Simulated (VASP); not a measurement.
Wanted: the native input for a VASP 6.6.1 run.

```
Task                   : single point
Functional             : PBE
Potentials or basis    : VASP PAW PBE potentials, release 64 (Si, O)
Cutoff                 : 600 eV
k mesh                 : 1 × 2 × 2
Occupations            : fermi-dirac, width 0.01 eV
Spin                   : no spin polarisation
Dipole correction      : no
Further INCAR settings : LREAL = Auto; ALGO = Normal; EDIFF = 1e-06; NBANDS = 120; ISYM = 0
```

The structure of SiO2 lies in POSCAR:

```
SiO2
1.0
   10.1627852500      5.0813926200      0.0000000000
   -5.0813926250      5.0813926250      0.0000000000
    0.0000000000      0.0000000000      7.0944097500
Si O
12 24
Direct
    0.1371775300      0.5685887650      0.5000000000
    0.4705108633      0.2352554317      0.5000000000
    0.8038441967      0.9019220983      0.5000000000
    0.0000000000      0.2057662933      0.7500000000
    0.3333333333      0.8724329600      0.7500000000
    0.6666666667      0.5390996267      0.7500000000
    0.0000000000      0.7942337067      0.2500000000
    0.3333333333      0.4609003733      0.2500000000
    0.6666666667      0.1275670400      0.2500000000
    0.1961558033      0.0980779017      0.0000000000
    0.5294891367      0.7647445683      0.0000000000
    0.8628224700      0.4314112350      0.0000000000
    0.2215757500      0.5373914933      0.3253662400
    0.5549090833      0.2040581600      0.3253662400
    0.8882424167      0.8707248267      0.3253662400
    0.1117575833      0.1292751733      0.8253662400
    0.4450909167      0.7959418400      0.8253662400
    0.7784242500      0.4626085067      0.8253662400
    0.2215757500      0.6841842567      0.6746337600
    0.5549090833      0.3508509233      0.6746337600
    0.8882424167      0.0175175900      0.6746337600
    0.2844024100      0.3098375800      0.0753662400
    0.6177357433      0.9765042467      0.0753662400
    0.9510690767      0.6431709133      0.0753662400
    0.1117575833      0.9824824100      0.1746337600
    0.4450909167      0.6491490767      0.1746337600
    0.7784242500      0.3158157433      0.1746337600
    0.0489309233      0.6921018367      0.4246337600
    0.3822642567      0.3587685033      0.4246337600
    0.7155975900      0.0254351700      0.4246337600
    0.2844024100      0.9745648300      0.9246337600
    0.6177357433      0.6412314967      0.9246337600
    0.9510690767      0.3078981633      0.9246337600
    0.0489309233      0.3568290867      0.5753662400
    0.3822642567      0.0234957533      0.5753662400
    0.7155975900      0.6901624200      0.5753662400
```

These files were run (other wordings do the same):

INCAR

```
ALGO = Normal ; EDIFF = 1E-6
ENCUT = 600 ; GGA = PE
GGA_COMPAT = F ; ISIF = 2
ISMEAR = -1 ; ISYM = 0
LASPH = T ; LCHARG = F
LREAL = Auto ; LWAVE = F
NBANDS = 120 ; NELM = 120
PREC = Accurate ; SIGMA = 0.01
```

KPOINTS

```
k-points
0
Gamma
  1 2 2
```

Potentials or basis: VASP PAW PBE potentials, release 64 (Si, O).

Run with:

```console
$ cat potpaw_PBE.64/Si/POTCAR potpaw_PBE.64/O/POTCAR > POTCAR
$ mpirun -np 1 vasp_std > vasp.out
```

Results of the run:

- Pressure: -0.2 GPa
- Largest force: 0.023 eV/Å
- Band gap on the k mesh: 5.51 eV

Caveat: the k points lie up to 0.58 Å⁻¹ apart.

It took 12 min on 1 thread of Oxide Virtual Turin-like Processor, on a shared host, peak memory 0.73 GiB.
